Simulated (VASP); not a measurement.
# Si (a cell with a defect) in VASP: a series of runs

Runs on Si (a cell with a defect). Level: PBE. Tasks: single point.

Program: VASP 6.6.1. These are calculated values, not measurements. Logs are shortened: lines on timing, memory, paths and dates and some standing lists are left out, and cuts for length are marked.

**1. The cell of the first run**

The cell holds a defect, 17 atoms: a = 7.679 Å, b = 7.679 Å, c = 7.679 Å, α = 60.00°, β = 60.00°, γ = 60.00°.

**2. Single point, PBE**

INCAR reads:

```
  PREC = Accurate
  ENCUT = 400
  EDIFF = 1E-6
  ISMEAR = 0
  SIGMA = 0.02
  LREAL = False
  LASPH = True
  NELM = 120
  ALGO = Normal
  ISIF = 2
  LWAVE = False
  LCHARG = True
  GGA = PE
  LELF = True
  LVHAR = True
  NBANDS = 48
  GGA_COMPAT = False
```

KPOINTS reads:

```
regular mesh
0
Gamma
  2 2 2
```

POSCAR reads:

```
Si
1.0
    0.0000000000      5.4300000000      5.4300000000
    5.4300000000      0.0000000000      5.4300000000
    5.4300000000      5.4300000000      0.0000000000
Si
17
Direct
    0.0134525783     -0.0393413444      0.0127949355
    0.1219941068      0.1150314917      0.1219160221
   -0.0330010129      0.0012991713      0.5153682320
    0.1225010129      0.1147630755      0.6406476059
    0.0025334254      0.4860251381      0.0020660221
    0.1382418969      0.5859277164      0.1379800184
    0.0025656538      0.4857310313      0.5095052486
    0.1087874770      0.6285106814      0.6312804788
    0.5157606814      0.0018109576     -0.0329945672
    0.6414128913      0.1150250460      0.1219480663
    0.5167213628      0.0012823204      0.5154180479
    0.6033419890      0.1906841621      0.6030395948
    0.5097655617      0.4860165746      0.0020594843
    0.6317163904      0.6289057090      0.1080366483
    0.4754346225      0.5747209945      0.4747670350
    0.6317913444      0.6285025783      0.6312760589
    0.3294076427      1.0122988029      0.3292837017
```

Potentials or basis: VASP PAW PBE potentials, release 64 (Si).

Run with:

```sh
> cat potpaw_PBE.64/Si/POTCAR > POTCAR
> mpirun -np 1 vasp_std > vasp.out
```

OUTCAR:

```text
PREC = Accurate
   ENCUT = 400
   EDIFF = 1E-6
   ISMEAR = 0
   LREAL = False
   LASPH = True
   NELM = 120
   ISIF = 2
   GGA = PE

 ion  position               nearest neighbor table
   1  0.013  0.961  0.013-   2 2.34  10 2.34   4 2.34   6 2.35
   2  0.122  0.115  0.122-   5 2.33   1 2.34  17 2.39   3 2.47   9 2.47
   3  0.967  0.001  0.515-  12 2.32   8 2.34  17 2.44   2 2.47   4 2.48
   4  0.123  0.115  0.641-   7 2.33   1 2.34  17 2.39  11 2.48   3 2.48
   5  0.003  0.486  0.002-   2 2.33   8 2.33  14 2.33   6 2.33
   6  0.138  0.586  0.138-   7 2.33  13 2.33   5 2.33   1 2.35
   7  0.003  0.486  0.510-   4 2.33  16 2.33   8 2.33   6 2.33
   8  0.109  0.629  0.631-   5 2.33   7 2.33   3 2.34  15 2.34
   9  0.516  0.002  0.967-  12 2.33  14 2.34  17 2.43   2 2.47  10 2.47
  10  0.641  0.115  0.122-  13 2.33   1 2.34  17 2.39  11 2.47   9 2.47
  11  0.517  0.001  0.515-  12 2.32  16 2.34  17 2.44  10 2.47   4 2.48
  12  0.603  0.191  0.603-  11 2.32   3 2.32   9 2.33  15 2.41
  13  0.510  0.486  0.002-  10 2.33  16 2.33  14 2.33   6 2.33
  14  0.632  0.629  0.108-   5 2.33  13 2.33   9 2.34  15 2.34
  15  0.475  0.575  0.475-   8 2.34  16 2.34  14 2.34  12 2.41  17 2.74
  16  0.632  0.629  0.631-  13 2.33   7 2.33  11 2.34  15 2.34
  17  0.329  0.012  0.329-   4 2.39  10 2.39   2 2.39   9 2.43   3 2.44  11 2.44  15 2.74

  LATTYP: Found a face centered cubic cell.
 ALAT       =    10.8600000000

  Lattice vectors:

 A1 = (   0.0000000000,   5.4300000000,   5.4300000000)
 A2 = (   5.4300000000,   0.0000000000,   5.4300000000)
 A3 = (   5.4300000000,   5.4300000000,   0.0000000000)

Analysis of symmetry for initial positions (statically):
=====================================================================
 Subroutine PRICEL returns:
 Original cell was already a primitive cell.

 Routine SETGRP: Setting up the symmetry group for a
 face centered cubic supercell.

 Subroutine GETGRP returns: Found  1 space group operations
 (whereof  1 operations were pure point group operations)
 out of a pool of 48 trial point group operations.

The static configuration has the point symmetry C_1 .

Analysis of symmetry for dynamics (positions and initial velocities):
=====================================================================
 Subroutine PRICEL returns:
 Original cell was already a primitive cell.

 Routine SETGRP: Setting up the symmetry group for a
 face centered cubic supercell.

 Subroutine GETGRP returns: Found  1 space group operations
 (whereof  1 operations were pure point group operations)
 out of a pool of 48 trial point group operations.

The dynamic configuration has the point symmetry C_1 .

 Subroutine INISYM returns: Found  1 space group operations
 (whereof  1 operations are pure point group operations),
 and found     1 'primitive' translations

----------------------------------------------------------------------------------------

                                     Primitive cell

  volume of cell :     320.2060

  direct lattice vectors                    reciprocal lattice vectors
     0.000000000  5.430000000  5.430000000    -0.092081031  0.092081031  0.092081031
     5.430000000  0.000000000  5.430000000     0.092081031 -0.092081031  0.092081031
     5.430000000  5.430000000  0.000000000     0.092081031  0.092081031 -0.092081031

  length of vectors
     7.679179644  7.679179644  7.679179644     0.159489025  0.159489025  0.159489025

  position of ions in fractional coordinates (direct lattice)
     0.013452578  0.960658656  0.012794935
     0.121994107  0.115031492  0.121916022
     0.966998987  0.001299171  0.515368232
     0.122501013  0.114763076  0.640647606
     0.002533425  0.486025138  0.002066022
     0.138241897  0.585927716  0.137980018
[... 9 lines left out ...]
     0.631791344  0.628502578  0.631276059
     0.329407643  0.012298803  0.329283702

  ion indices of the primitive-cell ions
   primitive index   ion index
                 1           1
                 2           2
                 3           3
                 4           4
                 5           5
                 6           6
[... 9 lines left out ...]
                16          16
                17          17

----------------------------------------------------------------------------------------

 KPOINTS: regular mesh

Automatic generation of k-mesh.
 Grid dimensions read from file:
 generate k-points for:    2    2    2

 Generating k-lattice:

  Cartesian coordinates                     Fractional coordinates (reciprocal lattice)
    -0.046040516  0.046040516  0.046040516     0.500000000  0.000000000  0.000000000
     0.046040516 -0.046040516  0.046040516     0.000000000  0.500000000  0.000000000
     0.046040516  0.046040516 -0.046040516     0.000000000  0.000000000  0.500000000

  Length of vectors
     0.079744512  0.079744512  0.079744512

  Shift w.r.t. Gamma in fractional coordinates (k-lattice)
[... 79 lines left out ...]
  free energy    TOTEN  =       -87.68657689 eV

  energy without entropy =      -87.68437664  energy(sigma->0) =      -87.68547677

 E-fermi :   6.7182     XC(G=0):  -9.6921

 val. band max:        6.6958646911   @ k =   0.5000   0.0000   0.5000
 cond. band min:       6.7332690510   @ k =   0.0000   0.0000   0.0000
 fundamental gap:      0.0374043599
 Fermi energy:         6.7181606408

 k-point     1 :       0.0000    0.0000    0.0000
  band No.  band energies     occupation
      1      -6.2250      2.00000
      2      -3.8693      2.00000
      3      -3.6254      2.00000
      4      -3.6222      2.00000
      5      -3.3683      2.00000
      6      -2.6043      2.00000
[... 38 lines left out ...]
     45       8.5834      0.00000
     46       8.8774      0.00000

 k-point     2 :       0.5000    0.0000    0.0000
  band No.  band energies     occupation
      1      -5.7558      2.00000
      2      -4.9946      2.00000
      3      -3.5853      2.00000
      4      -3.4248      2.00000
      5      -3.1888      2.00000
      6      -3.0027      2.00000
[... 38 lines left out ...]
     45       9.5494      0.00000
     46      10.0572      0.00000

 k-point     3 :       0.0000    0.5000    0.0000
  band No.  band energies     occupation
      1      -5.8288      2.00000
      2      -4.8667      2.00000
      3      -3.3954      2.00000
      4      -3.3915      2.00000
      5      -3.3758      2.00000
      6      -2.9842      2.00000
[... 38 lines left out ...]
     45       9.8214      0.00000
     46      10.0433      0.00000

 k-point     4 :       0.0000    0.0000    0.5000
  band No.  band energies     occupation
      1      -5.7566      2.00000
      2      -4.9925      2.00000
      3      -3.5853      2.00000
      4      -3.4269      2.00000
      5      -3.1872      2.00000
      6      -3.0049      2.00000
[... 38 lines left out ...]
     45       9.5477      0.00000
     46      10.0547      0.00000

 k-point     5 :       0.5000    0.5000    0.5000
  band No.  band energies     occupation
      1      -5.7557      2.00000
      2      -4.9947      2.00000
      3      -3.5853      2.00000
      4      -3.4247      2.00000
      5      -3.1889      2.00000
      6      -3.0026      2.00000
[... 38 lines left out ...]
     45       9.5494      0.00000
     46      10.0572      0.00000

 k-point     6 :       0.5000    0.5000    0.0000
  band No.  band energies     occupation
      1      -5.6277      2.00000
      2      -4.6963      2.00000
      3      -4.0643      2.00000
      4      -3.8714      2.00000
      5      -3.7920      2.00000
      6      -3.5978      2.00000
[... 38 lines left out ...]
     45      10.3152      0.00000
     46      10.4360      0.00000

 k-point     7 :       0.0000    0.5000    0.5000
  band No.  band energies     occupation
      1      -5.6286      2.00000
      2      -4.6935      2.00000
      3      -4.0640      2.00000
      4      -3.8728      2.00000
      5      -3.7911      2.00000
      6      -3.5998      2.00000
[... 38 lines left out ...]
     45      10.3121      0.00000
     46      10.4363      0.00000

 k-point     8 :       0.5000    0.0000    0.5000
  band No.  band energies     occupation
      1      -5.6276      2.00000
      2      -4.6965      2.00000
      3      -4.0643      2.00000
      4      -3.8713      2.00000
      5      -3.7921      2.00000
      6      -3.5977      2.00000
[... 38 lines left out ...]
     45      10.3154      0.00000
     46      10.4360      0.00000
 [bands above 46 left out]

------------------------ aborting loop because EDIFF is reached ----------------------------------------

  FORCE on cell =-STRESS in cart. coord.  units (eV):
  Direction    XX          YY          ZZ          XY          YZ          ZX
  --------------------------------------------------------------------------------------
  -------------------------------------------------------------------------------------
  Total        9.0781594      9.0745770      9.0748166      0.5862618      0.5958817     -0.5865857
  in kB       45.4233229     45.4053980     45.4065972      2.9334095      2.9815433     -2.9350303
  external PRESSURE =      45.4117727 kB  Pullay stress =       0.0000000 kB

 VOLUME and BASIS-vectors are now :
 -----------------------------------------------------------------------------
  energy-cutoff  :      400.00
  volume of cell :      320.21
      direct lattice vectors                 reciprocal lattice vectors
     0.000000000  5.430000000  5.430000000    -0.092081031  0.092081031  0.092081031
     5.430000000  0.000000000  5.430000000     0.092081031 -0.092081031  0.092081031
     5.430000000  5.430000000  0.000000000     0.092081031  0.092081031 -0.092081031

 POSITION                                       TOTAL-FORCE (eV/Angst)
 -----------------------------------------------------------------------------------
      5.28585      0.14252      5.28942         0.004450     -0.004836      0.004946
      1.28662      1.32443      1.28705         0.002344      0.011702      0.005141
      2.80550      8.04925      5.25786        -0.000400      0.005212      0.009533
      4.10188      4.14390      1.28834        -0.009142     -0.001732      0.001409
      2.65033      0.02497      2.65287        -0.005086      0.000372     -0.005775
      3.93082      1.49989      3.93224         0.004422     -0.005880      0.005691
[... 9 lines left out ...]
      6.84060      6.85846      6.84340         0.002030     -0.003310      0.002153
      1.85479      3.57669      1.85547        -0.007059      0.004939     -0.005007
 -----------------------------------------------------------------------------------
    total drift:                               -0.000016      0.000011     -0.000031

  FREE ENERGIE OF THE ION-ELECTRON SYSTEM (eV)
  ---------------------------------------------------
  free  energy   TOTEN  =       -87.6865768932 eV

  energy  without entropy=      -87.6843766378  energy(sigma->0) =      -87.68547677
```

Run time: 1.8 min. Hardware: 1 thread of Intel Xeon (Emerald Rapids), shared host; peak memory 0.34 GiB.

What came out:

```yaml
Free_energy: -87.6866 eV
Pressure: 4.5 GPa
Largest_force: 0.013 eV/Å
Band_gap_on_the_k_mesh: 0.04 eV
```

Forces on the atoms (eV/Å):
```
Si   0.004 -0.005  0.005
Si   0.002  0.012  0.005
Si   0.000  0.005  0.010
Si  -0.009 -0.002  0.001
Si  -0.005  0.000 -0.006
Si   0.004 -0.006  0.006
Si   0.000  0.005 -0.005
Si   0.002 -0.002  0.003
Si   0.005  0.001 -0.001
Si   0.002 -0.005 -0.012
Si  -0.001 -0.010 -0.005
Si  -0.002  0.003 -0.003
Si  -0.005  0.006  0.000
Si   0.003 -0.002  0.002
Si   0.003 -0.002  0.002
Si   0.002 -0.003  0.002
Si  -0.007  0.005 -0.005
```

Levels at points of the mesh, in eV from the valence-band top:
| k point | band 30 | band 31 | band 32 | band 33 | band 34 | band 35 | band 36 | band 37 | band 38 | band 39 |
| --- | --- | --- | --- | --- | --- | --- | --- | --- | --- | --- |
| (0.00, 0.00, 0.00) | -1.40 | -1.13 | -0.62 | -0.62 | -0.41 | 0.04 | 0.05 | 0.36 | 0.36 | 0.87 |
| (0.50, 0.00, 0.00) | -1.39 | -1.31 | -1.28 | -0.78 | -0.14 | 0.31 | 0.74 | 1.01 | 1.17 | 1.42 |
| (0.00, 0.50, 0.00) | -1.33 | -1.32 | -1.20 | -1.20 | -0.11 | 0.47 | 0.49 | 1.30 | 1.30 | 1.32 |
| (0.00, 0.00, 0.50) | -1.39 | -1.31 | -1.28 | -0.77 | -0.15 | 0.31 | 0.74 | 1.02 | 1.18 | 1.42 |
| (0.50, 0.50, 0.50) | -1.39 | -1.31 | -1.28 | -0.78 | -0.14 | 0.31 | 0.74 | 1.01 | 1.17 | 1.42 |
| (0.50, 0.50, 0.00) | -1.82 | -1.81 | -1.64 | -0.57 | 0.00 | 0.52 | 1.45 | 1.57 | 1.67 | 2.02 |
| (0.00, 0.50, 0.50) | -1.82 | -1.81 | -1.64 | -0.57 | 0.00 | 0.52 | 1.45 | 1.57 | 1.67 | 2.02 |
| (0.50, 0.00, 0.50) | -1.82 | -1.81 | -1.64 | -0.57 | 0.00 | 0.52 | 1.45 | 1.57 | 1.67 | 2.02 |

Caveat: the k points lie up to 0.50 Å⁻¹ apart.

**3. Single point, PBE**

INCAR reads:

```
  ALGO = Normal
  EDIFF = 1E-6
  ENCUT = 400
  GGA = PE
  GGA_COMPAT = False
  ISIF = 2
  ISMEAR = 0
  LASPH = True
  LCHARG = True
  LELF = True
  LREAL = False
  LVHAR = True
  LWAVE = False
  NBANDS = 48
  NELM = 120
  PREC = Accurate
  SIGMA = 0.02
```

KPOINTS reads:

```
k-points
0
Gamma
  1 1 1
```

POSCAR reads:

```
Si
1.0
    0.0000000000      5.4300000000      5.4300000000
    5.4300000000      0.0000000000      5.4300000000
    5.4300000000      5.4300000000      0.0000000000
Si
17
Direct
    0.0013872928     -0.0239270718      0.0093802947
    0.1277417127      0.1153306630      0.1273354512
   -0.0197664825      0.0067016575      0.5069071823
    0.1278852670      0.1183985267      0.6264377532
    0.0099586556      0.4818700737     -0.0006905157
    0.1345475138      0.5942887661      0.1350088398
    0.0099112339      0.4850460405      0.5077876611
    0.1101589319      0.6380187845      0.6271158379
    0.5076684162      0.0000212707     -0.0141015654
    0.6188765193      0.1248255064      0.1279538674
    0.5074545120     -0.0018046041      0.5063591160
    0.5966833333      0.1812081952      0.6094663904
    0.5078383057      0.4917920810      0.0020454880
    0.6357235727      0.6329322284      0.1079644567
    0.4779534991      0.5744356354      0.4739667587
    0.6346579190      0.6309569982      0.6262772560
    0.3267280847      1.0133072744      0.3293586556
```

Potentials or basis: VASP PAW PBE potentials, release 64 (Si).

Run with:

```sh
> cat potpaw_PBE.64/Si/POTCAR > POTCAR
> mpirun -np 1 vasp_gam > vasp.out
```

It took 65 s on 1 thread of Intel Xeon 8481C, shared host; peak memory 0.3 GiB.

Results (log left out):

* Free energy: -72.6778 eV
* Pressure: 11.0 GPa
* Largest force: 0.323 eV/Å

Forces on the atoms (eV/Å):
```
Si  -0.114  0.081 -0.122
Si  -0.067 -0.007 -0.066
Si   0.032 -0.018  0.004
Si   0.033  0.057 -0.034
Si   0.023  0.045  0.027
Si  -0.071  0.102 -0.069
Si  -0.051 -0.018 -0.005
Si   0.025 -0.050 -0.063
Si   0.000  0.004  0.035
Si  -0.037  0.050  0.049
Si  -0.014  0.009  0.007
Si   0.020 -0.041 -0.023
Si  -0.008 -0.013 -0.041
Si  -0.056 -0.053  0.021
Si   0.036 -0.019  0.045
Si   0.057  0.051  0.048
Si   0.192 -0.181  0.186
```

Stress tensor (GPa, compression positive):
```
11.06  0.08  0.44
 0.08 10.96 -0.33
 0.44 -0.33 11.12
```

Levels at points of the mesh, in eV from the Fermi level:
```tsv
k point	band 32	band 33	band 34	band 35	band 36	band 37
(0.00, 0.00, 0.00)	-0.36	-0.35	-0.11	0.37	0.37	0.57
```

Caveat: the k points lie up to 1.00 Å⁻¹ apart, too coarse for converged energies, forces and pressures.

**4. Single point, PBE**

INCAR reads:

```
SYSTEM = Si
ALGO = Normal
EDIFF = 1E-6
ENCUT = 400
GGA = PE
GGA_COMPAT = .False.
ISIF = 2
ISMEAR = 0
LASPH = .True.
LCHARG = .False.
LREAL = .False.
LWAVE = .False.
NBANDS = 48
NELM = 120
PREC = Accurate
SIGMA = 0.02
```

KPOINTS reads:

```
k-points
0
Gamma
  2 2 2
  0 0 0
```

POSCAR reads:

```
Si
1.0
    0.0000000000      5.4300000000      5.4300000000
    5.4300000000      0.0000000000      5.4300000000
    5.4300000000      5.4300000000      0.0000000000
Si
17
Direct
    0.0218695212     -0.0653323204      0.0215177716
    0.1095494475      0.1235058011      0.1092625230
   -0.0167429098      0.0102896869      0.5030355433
    0.1096884899      0.1234560773      0.6572118785
   -0.0062621547      0.4961673112     -0.0065873849
    0.1499134438      0.5505410681      0.1495810313
   -0.0062360037      0.4961341621      0.5162982505
    0.1149111418      0.6394116943      0.6226439227
    0.5033604972      0.0102870166     -0.0170597606
    0.6575748619      0.1234693370      0.1093569982
    0.5033815838      0.0102845304      0.5030513812
    0.6114476980      0.1659453039      0.6111368324
    0.5166319521      0.4961415285     -0.0065691529
    0.6229707182      0.6394154696      0.1145863720
    0.4864420810      0.5409538674      0.4861170350
    0.6229913444      0.6393948435      0.6226585635
    0.2968965009      1.1095447514      0.2965119705
```

Run with:

```sh
> cat potpaw_PBE.64/Si/POTCAR > POTCAR
> mpirun -np 1 vasp_std > vasp.out
```

Wall time 1.7 min (1 thread of Intel Xeon 8481C, shared host); peak memory 0.34 GiB.

The run converged. Its results:

```
Free energy            : -87.6863 eV
Pressure               : 4.6 GPa
Largest force          : 0.010 eV/Å
Band gap on the k mesh : 0.06 eV
```

Forces in eV/Å, atoms in the order of the input:
```
Si   0.003 -0.003  0.003
Si   0.000  0.004  0.001
Si  -0.001  0.002  0.006
Si  -0.003 -0.001  0.000
Si   0.000  0.000  0.000
Si  -0.002  0.002 -0.002
Si   0.000  0.000  0.000
Si   0.000 -0.001  0.000
Si   0.006  0.001 -0.001
Si  -0.001 -0.001 -0.003
Si  -0.002 -0.007 -0.002
Si  -0.005  0.004 -0.004
Si   0.000  0.000  0.000
Si   0.000  0.000  0.000
Si  -0.003  0.004 -0.003
Si   0.001  0.000  0.001
Si   0.008 -0.003  0.006
```

Stress tensor (GPa, compression positive):
```
 4.56  0.28 -0.28
 0.28  4.55  0.28
-0.28  0.28  4.56
```

Levels at points of the mesh, in eV from the valence-band top:
| k point | band 31 | band 32 | band 33 | band 34 | band 35 | band 36 | band 37 | band 38 |
| --- | --- | --- | --- | --- | --- | --- | --- | --- |
| (0.00, 0.00, 0.00) | -1.12 | -0.61 | -0.61 | -0.40 | 0.06 | 0.06 | 0.38 | 0.38 |
| (0.50, 0.00, 0.00) | -1.30 | -1.27 | -0.76 | -0.14 | 0.33 | 0.75 | 1.03 | 1.19 |
| (0.00, 0.50, 0.00) | -1.31 | -1.19 | -1.19 | -0.08 | 0.50 | 0.50 | 1.32 | 1.32 |
| (0.00, 0.00, 0.50) | -1.30 | -1.27 | -0.76 | -0.14 | 0.33 | 0.75 | 1.03 | 1.19 |
| (0.50, 0.50, 0.50) | -1.30 | -1.27 | -0.76 | -0.14 | 0.33 | 0.75 | 1.03 | 1.19 |
| (0.50, 0.50, 0.00) | -1.80 | -1.62 | -0.53 | 0.00 | 0.54 | 1.47 | 1.59 | 1.69 |
| (0.00, 0.50, 0.50) | -1.80 | -1.62 | -0.54 | 0.00 | 0.54 | 1.47 | 1.59 | 1.69 |
| (0.50, 0.00, 0.50) | -1.80 | -1.62 | -0.53 | 0.00 | 0.54 | 1.47 | 1.59 | 1.69 |

Caveat: the k points lie up to 0.50 Å⁻¹ apart.

**5. Summary**

| cell | k mesh | gap on the mesh (eV) | pressure (GPa) | largest force (eV/Å) |
| --- | --- | --- | --- | --- |
| as given, atomic positions A | 2 × 2 × 2 | 0.04 | 4.5 | 0.01 |
| as given, atomic positions B | 1 × 1 × 1 | - | 11.0 | 0.32 |
| as given, atomic positions C | 2 × 2 × 2 | 0.06 | 4.6 | 0.01 |

Alike in all rows: task single point; level PBE; potentials or basis VASP PAW PBE potentials, release 64 (Si); no spin polarisation; cutoff (eV) 400; smearing gaussian 0.02 eV.

Caveats: all runs use coarse meshes.

Absolute energies hang on the potentials; compare differences alone.
